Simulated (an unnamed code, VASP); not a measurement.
ZrC: VASP beside the unnamed code

```xyz
2
Lattice="0.0000 2.3543 2.3543 2.3543 0.0000 2.3543 2.3543 2.3543 0.0000" Properties=species:S:1:pos:R:3 pbc="T T T"
Zr    2.3543    2.3543    2.3543
C     0.0000    0.0000    0.0000
```

Alike in both runs: task single point; functional r2SCAN; k mesh 12 × 12 × 12; occupations gaussian, width 0.05 eV; no spin polarisation.

|  | VASP | unnamed code |
| --- | --- | --- |
| version | VASP 6.6.1 | unnamed code |
| potentials or method | VASP PAW PBE potentials, release 64 (Zr_sv, C) | scalar-relativistic, plane waves, PAW |
| plane-wave cutoff (eV) | 660 | 500 |
| valence electrons in the cell | 16 | 16 |

|  | VASP | unnamed code | unnamed code less VASP |
| --- | --- | --- | --- |
| gap on the k mesh at the Fermi level (eV) | none | none | - |
| pressure (GPa) | 0.6 | 0.5 | -0.11 |

VASP's potentials were made for PBE, not for r2SCAN. A gap of «none» marks a metal or a gap that the smearing closes.

Cost of the runs:

- unnamed code: 2.9 s of wall time on 4 threads of an Intel Xeon at 2.5 GHz (Skylake/Cascade Lake), started by `dft run input.yaml --threads 4 --pin off --max-ram 7168MiB --backend cpu --events-out ev --progress --plain --runs-dir out`.

Each time is that of a single run on a host shared with other jobs, which can slow it. A run may also have computed things that aren't shown. The unnamed code was a development build.
